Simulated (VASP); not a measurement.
# Mg2NCl (P1) in VASP: further runs, part 2 of 2

VASP 6.6.1. Earlier steps stand in the parts before.

## 4. Single point, PBE+D3(BJ)

File INCAR:

```
SYSTEM = Mg2NCl
PREC     = Accurate       ! precision mode
ENCUT    = 520            ! plane-wave cutoff, eV
EDIFF    = 1E-6           ! SCF threshold, eV
ISMEAR   = -1             ! smearing method
SIGMA    = 0.05           ! smearing width, eV
LREAL    = Auto         
LASPH    = .True.         ! aspherical terms in the spheres
NELM     = 60             ! most SCF steps
ALGO     = Normal         ! electronic algorithm
ISIF     = 2              ! what is computed and relaxed
LWAVE    = .False.        ! write WAVECAR
LCHARG   = .True.         ! write CHGCAR
GGA      = PE             ! functional
IVDW     = 12             ! dispersion correction
LELF     = .True.         ! ELF
LVHAR    = .True.       
NBANDS   = 46             ! bands
```

File KPOINTS:

```
regular mesh
0
Gamma
  2 2 2
  0 0 0
```

File POSCAR:

```
Mg2NCl
1.0
   -3.3213330000     -1.9175730000      6.0029770000
    3.3213330000     -1.9175730000      6.0029770000
    0.0000000000      3.8351450000      6.0029770000
Mg N Cl
8 4 4
Direct
    0.1798518969      0.2295307457      0.2475580720
    0.7929041393      0.7521975916      0.8100463898
    0.7184045857      0.6957931824      0.2116288842
    0.3340945050      0.2687291833      0.7541197083
    0.7247095320      0.2187379838      0.7328874093
    0.2660821162      0.7779549095      0.2720932876
    0.2432562723      0.7216786407      0.7133323867
    0.7704355377      0.2610617411      0.2399052269
    0.5060192134      0.5030986993      0.5140763291
   -0.0119752324      0.0013326774      0.4874892928
    0.0124122329      0.4951702099      0.0056129267
    0.5086788717     -0.0123167646     -0.0116526038
    0.0213936965      0.0247357282     -0.0167773215
    0.4588176698      0.5455900590     -0.0136826269
    0.4620078380      0.0304943463      0.4787325880
    0.0221192309      0.4641405519      0.5427796421
```

Run with:

```sh
> cat potpaw_PBE.64/Mg/POTCAR potpaw_PBE.64/N/POTCAR potpaw_PBE.64/Cl/POTCAR > POTCAR
> mpirun -np 1 vasp_std > vasp.out
```

Wall time 1.9 min (1 thread of Intel Xeon 6975P-C (Granite Rapids), shared host); peak memory 0.4 GiB.

Results (log left out):

| Quantity | Value |
| --- | --- |
| Free energy | -73.5641 eV |
| Pressure | 0.4 GPa |
| Largest force | 2.739 eV/Å |
| Band gap on the k mesh | 1.92 eV |
| Dispersion energy per atom | -0.290 eV |

Forces on the atoms (eV/Å):
```
Mg  -0.806 -0.373  0.143
Mg   0.337 -2.323 -1.411
Mg   0.597  0.863  1.864
Mg   1.110  1.256 -1.287
Mg  -0.668 -0.644 -0.166
Mg   0.259  0.244  0.374
Mg   0.761  0.078 -0.391
Mg  -0.368  0.806  1.338
N   -0.302 -0.978 -0.734
N   -0.276  0.847  0.230
N    0.130 -0.201 -0.475
N   -0.186  0.620  0.759
Cl   0.110  0.883 -0.695
Cl  -1.057  0.203  0.450
Cl  -1.055 -0.564  0.169
Cl   1.413 -0.718 -0.169
```

Stress tensor (GPa, compression positive):
```
 1.33  0.12 -0.29
 0.12  0.06  0.30
-0.29  0.30 -0.16
```

Levels at points of the mesh, in eV from the valence-band top:
| k point | band 28 | band 29 | band 30 | band 31 | band 32 | band 33 | band 34 | band 35 | band 36 | band 37 |
| --- | --- | --- | --- | --- | --- | --- | --- | --- | --- | --- |
| (0.00, 0.00, 0.00) | -0.86 | -0.85 | -0.73 | -0.18 | 0.00 | 1.92 | 3.04 | 3.18 | 3.42 | 3.77 |
| (0.50, 0.00, 0.00) | -1.21 | -1.04 | -0.94 | -0.76 | -0.43 | 3.56 | 3.76 | 4.07 | 4.38 | 4.70 |
| (0.00, 0.50, 0.00) | -1.26 | -1.04 | -0.93 | -0.62 | -0.27 | 3.42 | 3.73 | 4.26 | 4.31 | 4.54 |
| (0.00, 0.00, 0.50) | -1.23 | -1.12 | -0.90 | -0.71 | -0.26 | 3.54 | 3.65 | 4.18 | 4.39 | 4.64 |
| (0.50, 0.50, 0.00) | -1.57 | -1.04 | -1.00 | -0.73 | -0.30 | 4.05 | 4.38 | 4.69 | 5.06 | 5.32 |
| (0.50, 0.00, 0.50) | -1.42 | -1.18 | -0.92 | -0.66 | -0.32 | 4.34 | 4.44 | 4.81 | 5.11 | 5.34 |
| (0.00, 0.50, 0.50) | -1.48 | -1.11 | -0.98 | -0.78 | -0.47 | 3.82 | 4.44 | 4.75 | 5.02 | 5.07 |
| (0.50, 0.50, 0.50) | -1.05 | -0.93 | -0.84 | -0.21 | -0.03 | 3.74 | 4.16 | 4.26 | 4.59 | 4.71 |

Caveat: the k points lie up to 0.57 Å⁻¹ apart; the atoms stand as in a frame of molecular dynamics; forces of over 1 eV/Å act on the atoms, so gaps and moduli don't describe the material at rest.

## 5. Single point, PBE+D3(BJ)

File INCAR:

```
SYSTEM = Mg2NCl
  ALGO = Normal
  EDIFF = 1E-7
  ENCUT = 520
  GGA = PE
  ISIF = 2
  ISMEAR = -1
  IVDW = 12
  LASPH = .True.
  LCHARG = .False.
  LREAL = Auto
  LWAVE = .False.
  NBANDS = 46
  NELM = 100
  PREC = Accurate
  SIGMA = 0.05
```

File KPOINTS:

```
k-points
0
Gamma
  2 2 2
  0 0 0
```

File POSCAR:

```
Mg2NCl
1.0
   -3.3213330000     -1.9175730000      6.0029770000
    3.3213330000     -1.9175730000      6.0029770000
    0.0000000000      3.8351450000      6.0029770000
Mg N Cl
8 4 4
Direct
    0.2586583121      0.2193367505      0.2144613636
    0.7761711037      0.7435938222      0.8039487915
    0.7311103667      0.7026278267      0.2597548851
    0.2625812377      0.2658630525      0.8018290059
    0.7331849098      0.2344092676      0.6713259784
    0.2827701095      0.7698636951      0.3021273414
    0.2093230658      0.7447406225      0.7264358372
    0.8477285063      0.2483005056      0.2421070495
    0.5323716661      0.4694451242      0.4742341758
    0.0485710987     -0.0036368552      0.4825540344
    0.0158884381      0.4917817014     -0.0134820059
    0.5084631896      0.0017690400      0.0136911504
    0.0166128926     -0.0148202700      0.0141161507
    0.4956487091      0.5355122217     -0.0190797585
    0.5673039554      0.0008145368      0.4416804792
    0.0045207216      0.4908314890      0.4960892025
```

Potentials or basis: VASP PAW PBE potentials, release 64 (Mg, N, Cl).

Run with:

```sh
> cat potpaw_PBE.64/Mg/POTCAR potpaw_PBE.64/N/POTCAR potpaw_PBE.64/Cl/POTCAR > POTCAR
> mpirun -np 1 vasp_std > vasp.out
```

OUTCAR:

```text
SYSTEM = Mg2NCl
   EDIFF = 1E-7
   ENCUT = 520
   GGA = PE
   ISIF = 2
   ISMEAR = -1
   IVDW = 12
   LASPH = .True.
   LREAL = Auto
   NELM = 100
   PREC = Accurate
 IVDW          = 12

 ion  position               nearest neighbor table
   1  0.259  0.219  0.214-  12 2.03  10 2.11  11 2.28  15 2.68   8 2.71  16 2.71   4 2.75  14 2.75
                             6 2.81   5 3.28   7 3.29   3 3.30   3 3.37   7 3.38   5 3.40
   2  0.776  0.744  0.804-  11 2.06  12 2.27  14 2.48  10 2.55  16 2.80   7 2.81  15 2.85   3 2.93
                             5 2.93   8 3.13   4 3.20   6 3.30   6 3.36   4 3.44   8 3.56
   3  0.731  0.703  0.260-   9 2.11  12 2.29  11 2.36  15 2.48  16 2.53   6 2.80  13 2.81   8 2.91
                             2 2.93   5 2.94   7 3.29   1 3.30   1 3.37   7 3.37
   4  0.263  0.266  0.802-  11 2.00  12 2.22   9 2.34  13 2.63   1 2.75  16 2.82   5 2.83   8 2.84
                             7 2.96  15 3.07   2 3.20   6 3.31   6 3.34   2 3.44
   5  0.733  0.234  0.671-   9 1.93  10 2.14  12 2.30   8 2.64  16 2.70   4 2.83   2 2.93   3 2.94
                            14 3.06  13 3.13   7 3.23   1 3.28   1 3.40   7 3.45
   6  0.283  0.770  0.302-  10 1.98   9 2.11  12 2.23   7 2.67  13 2.78  14 2.80   3 2.80   1 2.81
                            16 2.84   8 3.05   2 3.30   4 3.31   4 3.34   2 3.36   8 3.62
   7  0.209  0.745  0.726-  10 1.99  11 2.17   9 2.56  13 2.67   6 2.67  14 2.71   2 2.81   4 2.96
                            15 3.03   5 3.23   1 3.29   3 3.29   3 3.37   1 3.38   5 3.45
   8  0.848  0.248  0.242-  11 2.02  10 2.14   9 2.24  13 2.51   5 2.64  15 2.66   1 2.71   4 2.84
                             3 2.91  14 3.02   6 3.05   2 3.13   2 3.56   6 3.62
   9  0.532  0.469  0.474-   5 1.93   6 2.11   3 2.11   8 2.24   4 2.34   7 2.56
  10  0.049  0.996  0.483-   6 1.98   7 1.99   1 2.11   5 2.14   8 2.14   2 2.55
  11  0.016  0.492  0.987-   4 2.00   8 2.02   2 2.06   7 2.17   1 2.28   3 2.36
  12  0.508  0.002  0.014-   1 2.03   4 2.22   6 2.23   2 2.27   3 2.29   5 2.30
  13  0.017  0.985  0.014-   8 2.51   4 2.63   7 2.67   6 2.78   3 2.81   5 3.13
  14  0.496  0.536  0.981-   2 2.48   7 2.71   1 2.75   6 2.80   8 3.02   5 3.06
  15  0.567  0.001  0.442-   3 2.48   8 2.66   1 2.68   2 2.85   7 3.03   4 3.07
  16  0.005  0.491  0.496-   3 2.53   5 2.70   1 2.71   2 2.80   4 2.82   6 2.84

  LATTYP: Found a trigonal (rhomboedric) cell.
 ALAT       =     7.1234873461
 COS(alpha) =     0.5652199714

  Lattice vectors:

 A1 = (  -3.3213330000,  -1.9175730000,   6.0029770000)
[... 174 lines left out ...]
 maximum number of plane-waves:      6232
 NGX is ok and might be reduce to    54
   NGX = 27   NGY = 27   NGZ = 27

 number of electron      64.0000001 magnetization

 Free energy of the ion-electron system (eV)
  ---------------------------------------------------
  ext. energy  EPLUGINS =         0.00000000
  ---------------------------------------------------
  free energy    TOTEN  =       -69.14630103 eV

  energy without entropy =      -69.14630103  energy(sigma->0) =      -69.14630103

 E-fermi :   5.2449     XC(G=0):  -9.8952

 val. band max:        4.3262607442   @ k =   0.0000   0.0000   0.0000
 cond. band min:       6.1361420984   @ k =   0.0000   0.0000   0.0000
 fundamental gap:      1.8098813542
 Fermi energy:         5.2449340819

 k-point     1 :       0.0000    0.0000    0.0000
  band No.  band energies     occupation
      1     -12.6726      2.00000
      2     -11.9134      2.00000
      3     -11.5781      2.00000
      4     -11.5159      2.00000
      5      -8.7670      2.00000
      6      -8.0850      2.00000
[... 365 lines left out ...]
     43      10.4570      0.00000
     44      10.6759      0.00000
 [bands above 44 left out]

------------------------ aborting loop because EDIFF is reached ----------------------------------------

 Edisp (eV)   -4.63946

 E8    (eV) :    -1.8121

  FORCE on cell =-STRESS in cart. coord.  units (eV):
  Direction    XX          YY          ZZ          XY          YZ          ZX
  --------------------------------------------------------------------------------------
  -------------------------------------------------------------------------------------
  Total       0.64725     0.85640    -1.70210     1.39642     2.39853    -0.59375
  in kB       4.52062     5.98144   -11.88813     9.75312    16.75224    -4.14698
  external pressure =       -0.46 kB  Pullay stress =        0.00 kB

 VOLUME and BASIS-vectors are now :
 -----------------------------------------------------------------------------
  energy-cutoff  :      520.00
  volume of cell :      229.39
      direct lattice vectors                 reciprocal lattice vectors
    -3.321333000 -1.917573000  6.002977000    -0.150541966 -0.086915437  0.055528000
     3.321333000 -1.917573000  6.002977000     0.150541966 -0.086915437  0.055528000
     0.000000000  3.835145000  6.002977000     0.000000000  0.173830874  0.055528014

 POSITION                                       TOTAL-FORCE (eV/Angst)
 -----------------------------------------------------------------------------------
     -0.13060     -0.09410      4.15680        -0.032636     -0.225993      0.312052
     -0.10820      0.16900     13.94920         0.980179     -0.161512      0.690666
     -0.09460     -1.75310     10.16600         0.392304     -1.042587     -1.174164
      0.01090      2.06180      7.98560        -1.361509     -1.386995      0.310502
     -1.65660      0.71920      9.83840        -1.076764      1.963171      0.640109
      1.61780     -0.85980      8.13260        -1.243227     -1.193250     -0.530337
[... 8 lines left out ...]
     -1.88150      0.60450      6.06180         0.788004      1.151401      0.226301
      1.61520      0.95270      5.95160        -0.488471      0.160404      0.201304
 -----------------------------------------------------------------------------------
    total drift:                               -0.002180     -0.000934     -0.000698

  FREE ENERGIE OF THE ION-ELECTRON SYSTEM (eV)
  ---------------------------------------------------
  free  energy   TOTEN  =       -73.7857560982 eV

  energy  without entropy=      -73.7857560894  energy(sigma->0) =      -73.78575609
```

It took 2 min on 1 thread of Intel Xeon 6975P-C (Granite Rapids), shared host; peak memory 0.41 GiB.

What came out:

```yaml
Free_energy: -73.7858 eV
Pressure: 0.0 GPa
Largest_force: 2.329 eV/Å
Band_gap_on_the_k_mesh: 1.81 eV
Dispersion_energy_per_atom: -0.290 eV
```

Forces in eV/Å, atoms in the order of the input:
```
Mg  -0.033 -0.226  0.312
Mg   0.980 -0.162  0.691
Mg   0.392 -1.043 -1.174
Mg  -1.362 -1.387  0.311
Mg  -1.077  1.963  0.640
Mg  -1.243 -1.193 -0.530
Mg  -1.072  0.681  0.253
Mg   1.197  1.136 -0.351
N    1.336  0.134 -0.016
N    1.467  0.808 -0.276
N    0.323 -0.070  1.026
N   -0.811 -0.943 -0.834
Cl  -0.094 -1.038 -0.063
Cl  -0.303  0.028 -0.416
Cl   0.788  1.151  0.226
Cl  -0.488  0.160  0.201
```

Caveat: the k points lie up to 0.57 Å⁻¹ apart; the atoms stand as in a frame of molecular dynamics; forces of over 1 eV/Å act on the atoms, so gaps and moduli don't describe the material at rest.

## 6. The runs side by side

```csv
cell,gap on the mesh (eV),pressure (GPa),largest force (eV/Å)
"as given, atomic positions A",1.85,-1.7,1.64
"as given, atomic positions B",1.90,-2.1,1.68
"as given, atomic positions C",1.92,0.4,2.74
"as given, atomic positions D",1.81,0.0,2.33
```

Alike in all rows: task single point; level PBE+D3(BJ); potentials or basis VASP PAW PBE potentials, release 64 (Mg, N, Cl); no spin polarisation; k mesh 2 × 2 × 2; cutoff (eV) 520; smearing fermi-dirac 0.05 eV.

Caveats: all runs use coarse meshes; forces of over 1 eV/Å act on the atoms, so gaps and moduli don't describe the material at rest; the atoms stand as in a frame of molecular dynamics (at least some runs).

Absolute energies hang on the potentials; compare differences alone.
